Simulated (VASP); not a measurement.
Wanted: the native input for a VASP 6.6.1 run.

```yaml
Task: relaxation of shape and atoms at fixed volume
Functional: PBE
Potentials_or_basis: VASP PAW PBE potentials, release 64 (Cr_pv, Ge_d, Mo_sv)
Cutoff: 600 eV
k_mesh: 12 × 12 × 6
Occupations: gaussian, width 0.1 eV
Spin: no spin polarisation
Dipole_correction: no
Further_INCAR_settings: ALGO = Fast; EDIFF = 1e-07; IBRION = 2; EDIFFG = -0.01; NSW = 50; ISIF = 4
```

The structure of CrGe4Mo lies in POSCAR:

```
CrGe4Mo
1.0
    3.3543242895      0.0000000000      0.0000000000
    0.0000000000      3.3543242895      0.0000000000
    0.0000000000      0.0000000000      8.3324918056
Cr Ge Mo
1 4 1
Direct
    0.0000000000      0.0000000000      0.0000000000
    0.0000000000      0.0000000000      0.6652166940
    0.5000000000      0.5000000000      0.1560563019
    0.0000000000      0.0000000000      0.3347833060
    0.5000000000      0.5000000000      0.8439436981
    0.5000000000      0.5000000000      0.5000000000
```

These files were run (other wordings do the same):

INCAR

```
SYSTEM = CrGe4Mo
  PREC = Accurate
  ENCUT = 600
  EDIFF = 1E-7
  ISMEAR = 0
  SIGMA = 0.1
  LREAL = .FALSE.
  LASPH = .TRUE.
  NELM = 80
  ALGO = Fast
  ISIF = 4
  LWAVE = .FALSE.
  LCHARG = .FALSE.
  GGA = PE
  IBRION = 2
  NSW = 50
  EDIFFG = -0.01
```

KPOINTS

```
Automatic mesh
0
G
  12 12 6
  0 0 0
```

Potentials or basis: VASP PAW PBE potentials, release 64 (Cr_pv, Ge_d, Mo_sv).

Command:

```console
$ cat potpaw_PBE.64/Cr_pv/POTCAR potpaw_PBE.64/Ge_d/POTCAR potpaw_PBE.64/Mo_sv/POTCAR > POTCAR
$ mpirun -np 1 vasp_std > vasp.out
```

Results of the run:

```
Energy gained by relaxing    : 0.1 meV/atom
Ionic steps                  : 4
Pressure after relaxing      : -7.5 GPa
Largest force after relaxing : 0.004 eV/Å
Band gap on the k mesh       : zero (bands 41 and 42 overlap by 0.69 eV)
```

Caveat: the run has no spin polarisation.

It took 43 min on 1 thread of Oxide Virtual Turin-like Processor, on a shared host, peak memory 0.61 GiB.
